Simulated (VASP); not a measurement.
# Sn32O64F (a cell with a defect) in VASP: a series of runs

Sn32O64F (a cell with a defect) is run at these levels: PBE; tasks: single point.

Program: VASP 6.6.1. These are calculated values, not measurements. Logs are shortened: lines on timing, memory, paths and dates and some standing lists are left out, and cuts for length are marked.

**1. The cell of the first run**

The cell holds a defect, 97 atoms: a = 11.626 Å, b = 11.626 Å, c = 13.654 Å, α = 54.04°, β = 54.04°, γ = 71.92°.

**2. Single point, PBE, collinear spin**

INCAR

```
ALGO = Normal
EDIFF = 1E-6
ENCUT = 520
GGA = PE
ISIF = 2
ISMEAR = -1
ISPIN = 2
LASPH = True
LCHARG = False
LORBIT = 11
LREAL = Auto
LUSENCCL = False
LWAVE = False
MAGMOM = 0 0 0 0 0 0 0 0 0 0 0 0 0 0 0 0 0 0 0 0 0 0 0 0 0 0 0 0 0 0 0 0 0.02 0 0 0 0 0 0 0 0 0 0 0.38 0 0 0 0.07 0 0 0 0 0 0 0 0 0 0 0 0 0 0 0 0 0.01 0 0 0 0 0 0 0 0 0 0 0.03 0 0 0 0.3 0 0 0 0 0 0 0 0 0 0 0 0 0 0 0 0 0.25
NBANDS = 478
NELM = 150
NUPDOWN = 1.0
PREC = Accurate
SIGMA = 0.01
```

KPOINTS

```
k-points
0
Gamma
  1 1 1
```

POSCAR

```
Sn32O64F
1.0
    0.0000000000      9.6549200600      6.4759066800
    9.6549200600      0.0000000000      6.4759066800
    9.6549200600      9.6549200600      0.0000000000
Sn O F
32 64 1
Direct
    0.1263427327      0.1264998546      0.1234661715
    0.3746331919      0.3765712711      0.3747483623
   -0.0007891615     -0.0021446362      0.0013067214
    0.2529814020      0.2497687395      0.2477027020
    0.1248507219      0.1247510836      0.6232927070
    0.3772302776      0.3782274894      0.8718255328
    0.0019088628      0.0005116477      0.4986588239
    0.2419596621      0.2493133221      0.7534718837
    0.1265605419      0.6250461814      0.1248779977
    0.3764213022      0.8750358914      0.3754068802
   -0.0000686053      0.5009810119      0.0010047083
    0.2508262140      0.7509204634      0.2497890132
    0.1257819701      0.6256567458      0.6255170521
    0.3761677921      0.8758788171      0.8743569067
   -0.0000413599      0.5010283507      0.5004373207
    0.2517285068      0.7499990228      0.7500484049
    0.6261060464      0.1251303812      0.1247830293
    0.8784247975      0.3735883028      0.3760887484
    0.5001983173      0.0020325147      0.0003410937
    0.7503417874      0.2510764418      0.2502089101
    0.6299512968      0.1230722165      0.6243789229
    0.8743562571      0.3759579306      0.8760308922
    0.5005947093      0.0014534456      0.5001902728
    0.7530835804      0.2485452756      0.7498096501
    0.6250725370      0.6265443254      0.1244943113
    0.8762489809      0.8764884443      0.3739508059
    0.5005950982      0.5008679124     -0.0000553764
    0.7504800278      0.7487345965      0.2511648268
    0.6253604320      0.6282803941      0.6246324136
    0.8757299810      0.8746882323      0.8754211311
    0.4996316188      0.5012483074      0.5006122921
    0.7515057824      0.7496572948      0.7498044210
    0.0334099334      0.2216297207      0.3685608727
    0.2796358677      0.4717915757      0.1243161046
    0.2235262669      0.0280012922      0.3745334751
    0.4734208831      0.2791744276      0.1242917819
    0.0011429166      0.0008585020      0.1525035135
    0.2511545055      0.2506383956      0.4017825422
    0.0020524183      0.0004014466      0.3452205761
    0.2522948209      0.2513676253      0.0934724127
    0.0248493584      0.2201603489      0.8787513908
    0.2800479241      0.4692545658      0.6280394495
    0.2200960602      0.0278980940      0.8750771710
    0.4546702169      0.2632604498      0.5950310688
    0.0008487442     -0.0009355274      0.6531599851
    0.2539702575      0.2497700156      0.9003211225
   -0.0000738309      0.0004753191      0.8461250617
    0.2422961800      0.2543448556      0.5963293032
    0.0291937088      0.7223787335      0.3748038360
    0.2791105000      0.9725593280      0.1247763241
    0.2217486621      0.5298600686      0.3743017417
    0.4722794210      0.7807225756      0.1227088299
   -0.0010555444      0.5011728500      0.1548748397
    0.2517382043      0.7488821444      0.4041048230
    0.0023315089      0.5001363556      0.3463721550
    0.2508143496      0.7513412281      0.0959836538
    0.0295005242      0.7221897395      0.8745630978
    0.2788466677      0.9727478040      0.6255384484
    0.2202454204      0.5285868651      0.8786767803
    0.4723986045      0.7822845467      0.6261799373
    0.0009531711      0.5003182586      0.6539910398
    0.2505640180      0.7506475992      0.9037438303
    0.0015355198      0.4993955715      0.8469808790
    0.2509453662      0.7503973523      0.5968371063
    0.5282050621      0.2229016539      0.3752896272
    0.7784923353      0.4721187992      0.1254041181
    0.7226316175      0.0302192559      0.3748253199
    0.9721365461      0.2792083853      0.1250534808
    0.5007212512     -0.0004546229      0.1545875407
    0.7496763187      0.2523118693      0.4043561260
    0.5013136841      0.0005175128      0.3466831869
    0.7497000663      0.2507006992      0.0974189102
    0.5311154444      0.2232146041      0.8837251669
    0.7772055158      0.4708314618      0.6227266344
    0.7214269146      0.0271928911      0.8773650903
    0.9736241135      0.2798893173      0.6265246090
    0.5069701169     -0.0066627221      0.6542467477
    0.7525103239      0.2499242880      0.9033462653
    0.4992187632      0.0053624733      0.8445742376
    0.7787872988      0.2292261459      0.5939851237
    0.5298213196      0.7222753212      0.3725801447
    0.7786030637      0.9705722347      0.1257665163
    0.7206091164      0.5259165670      0.3805503892
    0.9716577983      0.7771771617      0.1263695218
    0.5006201378      0.5005457715      0.1535155734
    0.7505913956      0.7520420549      0.4028631054
    0.4985563339      0.5052177044      0.3450483722
    0.7516905806      0.7486000320      0.0971581876
    0.5297587675      0.7220472576      0.8763332473
    0.7809505530      0.9692063841      0.6230742256
    0.7222551160      0.5289534638      0.8751864893
    0.9732174132      0.7784778413      0.6247644348
    0.4841114141      0.5258145041      0.6514633946
    0.7511813091      0.7502621922      0.9031854698
    0.5018757464      0.5016637302      0.8460340156
    0.7530667351      0.7494070466      0.5957996375
    0.5382328694      0.3045882628      0.6663341210
```

Potentials or basis: VASP PAW PBE potentials, release 64 (Sn_d, O, F).

The run is started by

```sh
> cat potpaw_PBE.64/Sn_d/POTCAR potpaw_PBE.64/O/POTCAR potpaw_PBE.64/F/POTCAR > POTCAR
> mpirun -np 1 vasp_gam > vasp.out
```

OUTCAR:

```text
EDIFF = 1E-6
   ENCUT = 520
   GGA = PE
   ISIF = 2
   ISMEAR = -1
   ISPIN = 2
   LASPH = True
   LORBIT = 11
   LREAL = Auto
   NELM = 150
   NUPDOWN = 1.0
   PREC = Accurate

 ion  position               nearest neighbor table
   1  0.126  0.126  0.123-  40 2.08  39 2.09  37 2.09  50 2.09  68 2.10  46 2.10  26 3.24   6 3.25
                             8 3.76
   2  0.375  0.377  0.375-  85 2.09  51 2.09  48 2.09  38 2.09  65 2.10  87 2.10  25 3.24   5 3.25

   3  0.999  0.998  0.001-  82 2.08  84 2.08  43 2.08  41 2.09  47 2.10  37 2.10   8 3.20  28 3.22
[... 122 lines left out ...]
  96  0.753  0.749  0.596-  29 2.07  26 2.09  32 2.09
  97  0.538  0.305  0.666-  31 2.24  21 2.29   6 2.79

  LATTYP: Found a body centered tetragonal cell.
 ALAT       =    13.6541188925
 C/A-ratio  =     0.9485645659

  Lattice vectors:

 A1 = (   0.0000000000,  -9.6549200600,  -6.4759066800)
 A2 = (   0.0000000000,   9.6549200600,  -6.4759066800)
 A3 = (   9.6549200600,   0.0000000000,   6.4759066800)

Analysis of symmetry for initial positions (statically):
=====================================================================
 Subroutine PRICEL returns:
 Original cell was already a primitive cell.

 Routine SETGRP: Setting up the symmetry group for a
 body centered tetragonal supercell.

 Subroutine GETGRP returns: Found  1 space group operations
 (whereof  1 operations were pure point group operations)
 out of a pool of 16 trial point group operations.

The static configuration has the point symmetry C_1 .

Analysis of symmetry for dynamics (positions and initial velocities):
=====================================================================
 Subroutine PRICEL returns:
 Original cell was already a primitive cell.

 Routine SETGRP: Setting up the symmetry group for a
 body centered tetragonal supercell.

 Subroutine GETGRP returns: Found  1 space group operations
 (whereof  1 operations were pure point group operations)
 out of a pool of 16 trial point group operations.

The dynamic configuration has the point symmetry C_1 .

Analysis of structural, dynamic, and magnetic symmetry:
=====================================================================
 Subroutine PRICEL returns:
 Original cell was already a primitive cell.

 Routine SETGRP: Setting up the symmetry group for a
 body centered tetragonal supercell.

 Subroutine GETGRP returns: Found  1 space group operations
 (whereof  1 operations were pure point group operations)
 out of a pool of 16 trial point group operations.

The overall configuration has the point symmetry C_1 .

 Subroutine INISYM returns: Found  1 space group operations
 (whereof  1 operations are pure point group operations),
 and found     1 'primitive' translations
[... 242 lines left out ...]
   ISYM   =      2    0-nonsym 1-usesym 2-fastsym
   POTIM  = 0.5000    time-step for ionic-motion
   TEBEG  =    0.0;   TEEND  =   0.0 temperature during run
   PSTRESS=    0.0 pullay stress
   NELECT =     839.0000    total number of electrons
   NUPDOWN=       1.0000    fix difference up-down
   EMIN   =  10.00;   EMAX   =-10.00  energy-range for DOS
   EFERMI =   0.00;   METHOD = LEGACY
   ISMEAR =    -1;   SIGMA  =   0.01  broadening in eV -4-tet -1-fermi 0-gaus
   EFERMI_NEDOS =   21; number of points for ismear=-14 and -15
   IALGO  =     38    algorithm
   IMIX   =      4    mixing-type and parameters
     AMIX     =   0.40;   BMIX     =  1.00
     AMIX_MAG =   1.60;   BMIX_MAG =  1.00
  volume/ion in A,a.u.               =      12.45        83.99
  Fermi-wavevector in a.u.,A,eV,Ry     =   1.450061  2.740217 28.608643  2.102676
  Thomas-Fermi vector in A             =   2.567716
   LORBIT       =     11    0 simple, 1 ext, 2 COOP (PROOUT), +10 PAW based schemes
   GGA     = PE    functional components
   LHFCALC =     F    Hartree Fock is set to
   AEXX    =    0.0000 exact exchange contribution
   IVDW    =     0    specifies the selected vdW correction
   LEPSILON=     F    determine dielectric tensor
   LRPA    =     F    only Hartree local field effects (RPA)
[... 12 lines left out ...]
  ---------------------------------------------------
  free energy    TOTEN  =      -596.35924462 eV

  energy without entropy =     -596.35924462  energy(sigma->0) =     -596.35924462

 E-fermi :   5.8959     XC(G=0): -11.0187

 val. band max:        5.5825924417   @ k =   0.0000   0.0000   0.0000
 cond. band min:       6.2662126237   @ k =   0.0000   0.0000   0.0000
 fundamental gap:      0.6836201820
 Fermi energy:         5.8959322655

 spin component 1

 k-point     1 :       0.0000    0.0000    0.0000
  band No.  band energies     occupation
      1     -17.2502      1.00000
      2     -15.4660      1.00000
      3     -15.4286      1.00000
      4     -15.4017      1.00000
      5     -15.3967      1.00000
      6     -15.3923      1.00000
[... 423 lines left out ...]
    430       9.6103      0.00000
    431       9.6269      0.00000
 Fermi energy:         5.8959322655

 spin component 2

 k-point     1 :       0.0000    0.0000    0.0000
  band No.  band energies     occupation
      1     -16.8506      1.00000
      2     -15.4654      1.00000
      3     -15.4207      1.00000
      4     -15.4011      1.00000
      5     -15.3948      1.00000
      6     -15.3914      1.00000
[... 423 lines left out ...]
    430       9.6137      0.00000
    431       9.6314      0.00000
 [bands above 431 left out]

------------------------ aborting loop because EDIFF is reached ----------------------------------------

  FORCE on cell =-STRESS in cart. coord.  units (eV):
  Direction    XX          YY          ZZ          XY          YZ          ZX
  --------------------------------------------------------------------------------------
  -------------------------------------------------------------------------------------
  Total        7.6600440      7.0134840      6.9714918     -1.9115400      1.5266417      1.3230439
  in kB       10.1651526      9.3071444      9.2514192     -2.5366820      2.0259082      1.7557267
  external PRESSURE =       9.5745721 kB  Pullay stress =       0.0000000 kB

 VOLUME and BASIS-vectors are now :
 -----------------------------------------------------------------------------
  energy-cutoff  :      520.00
  volume of cell :     1207.34
      direct lattice vectors                 reciprocal lattice vectors
     0.000000000  9.654920060  6.475906680    -0.051787068  0.051787068  0.077209266
     9.654920060  0.000000000  6.475906680     0.051787068 -0.051787068  0.077209266
     9.654920060  9.654920060  0.000000000     0.051787068  0.051787068 -0.077209266

 POSITION                                       TOTAL-FORCE (eV/Angst)
 -----------------------------------------------------------------------------------
      2.41340      2.41189      1.63739         0.005076      0.002068     -0.001453
      7.25393      7.23522      4.86473         0.004848     -0.012635      0.000748
      9.64683      9.65992     12.93281         0.008465     -0.007283     -0.000492
      4.80305      4.83406      3.25576        -0.004997      0.001264     -0.003081
      7.22230      7.22326      1.61640        -0.004867     -0.003433     -0.011137
     12.06916     12.05953      4.89227        -0.010957     -0.002727      0.000941
[... 89 lines left out ...]
     12.98786     13.02320      9.72988         0.010280      0.017657      0.002199
      9.37418     11.63000      5.45803         0.059352     -0.018175     -0.040552
 -----------------------------------------------------------------------------------
    total drift:                                0.000199     -0.011552      0.001203

  FREE ENERGIE OF THE ION-ELECTRON SYSTEM (eV)
  ---------------------------------------------------
  free  energy   TOTEN  =      -596.3592446156 eV

  energy  without entropy=     -596.3592446156  energy(sigma->0) =     -596.35924462

 total charge

# of ion       s       p       d       tot
------------------------------------------
    1        0.876   1.022  10.327  12.225
    2        0.875   1.019  10.325  12.219
    3        0.876   1.032  10.334  12.242
    4        0.876   1.032  10.335  12.243
    5        0.877   1.036  10.336  12.249
    6        0.877   1.006  10.316  12.200
[... 89 lines left out ...]
   96        1.558   3.489   0.000   5.047
   97        1.761   4.303   0.000   6.063
--------------------------------------------------
tot        129.588 259.993 330.540 720.121

 magnetization (x)

# of ion       s       p       d       tot
------------------------------------------
    1       -0.000  -0.000  -0.000  -0.000
    2       -0.000  -0.001  -0.000  -0.001
    3       -0.000  -0.000  -0.000  -0.000
    4       -0.000   0.000   0.000  -0.000
    5       -0.000   0.001   0.001   0.002
    6       -0.000  -0.000  -0.000  -0.001
[... 89 lines left out ...]
   96        0.000   0.000   0.000   0.000
   97        0.002   0.223   0.000   0.224
--------------------------------------------------
tot          0.000   0.874  -0.001   0.873
```

Wall time 6.4 min (1 × NVIDIA H100 80GB with 1 thread of AMD EPYC 7R13 (Zen 3), shared host); peak memory 2.5 GiB.

What came out:

```yaml
Free_energy: -596.3592 eV
Pressure: 1.0 GPa
Largest_force: 0.074 eV/Å
Net_moment: 1.00 μB per cell
Site_moments: Sn -0.00, +0.00, -0.01 (each value once); O +0.00, -0.00, +0.53, +0.07, +0.01, +0.02 (each value once); F +0.22 μB
Valence_electrons_inside_the_program's_atomic_spheres: Sn 12.22, 12.24, 12.25, 12.20, 12.23, 12.27, 12.17, 12.15 (each value once); O 5.05, 5.04, 4.91, 5.03 (each value once); F 6.06
```

Forces in eV/Å, atoms in the order of the input:
```
Sn   0.005  0.002 -0.001
Sn   0.005 -0.013  0.001
Sn   0.008 -0.007  0.000
Sn  -0.005  0.001 -0.003
Sn  -0.005 -0.003 -0.011
Sn  -0.011 -0.003  0.001
Sn   0.008 -0.007 -0.004
Sn   0.013 -0.002 -0.015
Sn  -0.003  0.000 -0.001
Sn  -0.004  0.005  0.008
Sn  -0.003  0.005  0.004
Sn   0.001  0.003 -0.004
Sn  -0.002 -0.004 -0.001
Sn  -0.001  0.007  0.001
Sn  -0.003  0.002  0.006
Sn  -0.004  0.003  0.002
Sn  -0.004  0.002  0.001
Sn   0.000 -0.002  0.003
Sn  -0.002  0.001 -0.004
Sn  -0.002  0.009 -0.003
Sn  -0.012 -0.002 -0.007
Sn  -0.002 -0.004  0.004
Sn  -0.005  0.001  0.002
Sn   0.004  0.001 -0.004
Sn   0.004 -0.003  0.005
Sn   0.004  0.002  0.005
Sn   0.001 -0.001  0.004
Sn   0.006 -0.001  0.003
Sn   0.012  0.009  0.013
Sn  -0.005  0.004  0.002
Sn   0.002 -0.008 -0.002
Sn   0.007  0.006  0.005
O    0.017 -0.013 -0.002
O    0.016 -0.013 -0.002
O   -0.015  0.014  0.001
O   -0.014  0.015  0.000
O   -0.015 -0.012  0.001
O   -0.012 -0.011  0.002
O    0.012  0.011  0.001
O    0.011  0.012  0.003
O    0.020 -0.018 -0.003
O    0.005 -0.003 -0.009
O   -0.019  0.018  0.002
O   -0.057  0.003  0.020
O   -0.010 -0.013 -0.003
O   -0.015 -0.013  0.006
O    0.013  0.011  0.004
O    0.015  0.017  0.010
O    0.011 -0.016  0.002
O    0.013 -0.013 -0.001
O   -0.015  0.014  0.002
O   -0.016  0.016  0.000
O   -0.011 -0.014 -0.006
O   -0.018 -0.008  0.001
O    0.015  0.013 -0.002
O    0.014  0.014  0.002
O    0.013 -0.017  0.004
O    0.014 -0.015  0.001
O   -0.013  0.016  0.000
O   -0.010  0.018  0.000
O   -0.015 -0.008 -0.002
O   -0.011 -0.012  0.002
O    0.010  0.017  0.000
O    0.012  0.017  0.002
O    0.016 -0.014  0.001
O    0.011 -0.015  0.001
O   -0.017  0.011  0.004
O   -0.015  0.012  0.000
O   -0.011 -0.015 -0.001
O   -0.016 -0.021  0.007
O    0.017  0.015  0.001
O    0.013  0.015 -0.001
O    0.015 -0.017  0.007
O    0.014 -0.020 -0.003
O   -0.016  0.015 -0.002
O   -0.015  0.012  0.001
O   -0.018 -0.009  0.004
O   -0.018 -0.018  0.002
O    0.023  0.012 -0.003
O    0.021 -0.005 -0.019
O    0.011 -0.015  0.008
O    0.016 -0.012  0.001
O   -0.018  0.027 -0.008
O   -0.015  0.015 -0.003
O   -0.014 -0.010 -0.003
O   -0.012 -0.011  0.002
O    0.017  0.020 -0.007
O    0.012  0.018  0.000
O    0.016 -0.010  0.004
O    0.007 -0.008 -0.001
O   -0.017  0.013  0.002
O   -0.015  0.014  0.000
O   -0.006 -0.035 -0.003
O   -0.013 -0.010  0.001
O    0.010  0.015  0.000
O    0.010  0.018  0.002
F    0.059 -0.018 -0.041
```

Caveat: the k points lie up to 0.67 Å⁻¹ apart; spin-orbit coupling is left out, which moves the levels of the heavy elements; the total moment is fixed, so each spin has its own Fermi level and the state may be an excited one.

(Continued in part 2 of 2.)
